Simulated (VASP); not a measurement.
Crystal: ScGa2N3.

```
CELL_PARAMETERS angstrom
3.73413 0.00000 0.00000
-1.86706 3.23385 0.00000
0.00000 0.00000 6.94488
ATOMIC_POSITIONS crystal
Sc 0.00000 0.00000 0.50000
Ga 0.00000 0.00000 0.22689
Ga 0.00000 0.00000 0.77311
N 0.33333 0.66667 0.50000
N 0.66667 0.33333 0.50000
N 0.00000 0.00000 0.00000
```

The cell was generated, and may not be a known phase.

* Program: VASP 6.6.1
* Task: relaxation of cell and atoms
* Functional: PBE
* Potentials or basis: VASP PAW PBE potentials, release 64 (Sc_sv, Ga_d, N)
* Cutoff: 600 eV
* k mesh: 4 × 4 × 2
* Occupations: gaussian, width 0.15 eV
* Spin: no spin polarisation

At the start: pressure 53.5 GPa; volume 13.98 Å³/atom.

Problem. How do energy, volume and symmetry change on relaxing?

Solution. Over 7 steps the energy falls by 1545.4 meV/atom and the volume is 19.48 Å³/atom (+39.3 %); space group P6/mmm (No. 191, to 0.1 Å) before and after.

The path:
| step | energy change (eV) | largest force (eV/Å) | pressure (GPa) | volume (Å³) |
| --- | --- | --- | --- | --- |
| 1 | 0.0000 | 6.7669 | 53.51 | 83.86 |
| 2 | -7.2493 | 1.9518 | -10.51 | 143.80 |
| 3 | -9.2476 | 0.4859 | 0.94 | 113.98 |
| 4 | -9.2476 | 0.5177 | 0.54 | 114.60 |
| 5 | -9.2714 | 0.1381 | 0.44 | 116.06 |
| 6 | -9.2716 | 0.0859 | 0.44 | 115.95 |
| 7 | -9.2725 | 0.0145 | -0.16 | 116.85 |

Final structure:
```yaml
crystal:
  lattice:
    - [3.83582, 0.00000, 0.00000]
    - [-1.91791, 3.32192, 0.00000]
    - [0.00000, 0.00000, 9.17044]
  atoms:
    - { symbol: Sc, position: [0.00000, 0.00000, 0.50000] }
    - { symbol: Ga, position: [0.00000, 0.00000, 0.19133] }
    - { symbol: Ga, position: [0.00000, 0.00000, 0.80867] }
    - { symbol: N, position: [0.33333, 0.66667, 0.50000] }
    - { symbol: N, position: [0.66667, 0.33333, 0.50000] }
    - { symbol: N, position: [0.00000, 0.00000, 0.00000] }
```

Caveat: the k points lie up to 0.47 Å⁻¹ apart in the final cell, too coarse for converged energies and pressures of a metal; the volume moved by over 15 % at a fixed basis, so the end points are rough.

Run time: the PBE cell relaxation behind this (6 atoms in its input) took 5.6 min (wall time) on one MPI rank of Intel Xeon (Emerald Rapids). The command was `mpirun -np 1 vasp_std > vasp.out`. The host was shared with other jobs.
